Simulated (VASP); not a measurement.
Input of a VASP 6.6.1 run:

INCAR

```
SYSTEM = CoSi2
  PREC = Accurate
  ENCUT = 600
  EDIFF = 1E-6
  ISMEAR = 0
  SIGMA = 0.1
  LREAL = .False.
  LASPH = .True.
  NELM = 120
  ALGO = Normal
  ISIF = 2
  LWAVE = .False.
  LCHARG = .False.
  NBANDS = 16
  GGA_COMPAT = .False.
```

Contents of KPOINTS:

```
regular mesh
0
Gamma
  14 14 14
  0 0 0
```

The input POSCAR:

```
CoSi2
1.0
    0.0000000000      2.6564198400      2.6564198400
    2.6564198400      0.0000000000      2.6564198400
    2.6564198400      2.6564198400      0.0000000000
Co Si
1 2
Direct
    0.0000000000      0.0000000000      0.0000000000
    0.7500000000      0.7500000000      0.7500000000
    0.2500000000      0.2500000000      0.2500000000
```

Potentials or basis: VASP PAW LDA potentials, release 64 (Co, Si).

The run is started by

```bash
$ cat potpaw_LDA.64/Co/POTCAR potpaw_LDA.64/Si/POTCAR > POTCAR
$ mpirun -np 1 vasp_std > vasp.out
```

Problem. Estimate the pressure.

Solution. -4.1 GPa.

Problem. Estimate the band gap on the k mesh.

Solution. Zero (an odd number of electrons rules out a gap without spin polarisation).

Caveat: the cell stands under tension; an odd number of electrons without spin polarisation forces a metal; a magnetic or distorted state may lie lower. Spin polarisation is off, so any magnetic state and its effect on volume and gap are missing.

Run time: the LDA single point behind this (3 atoms in its input) took 70 s on one MPI rank of Intel Xeon 8481C. The host was shared, so the time is rough.
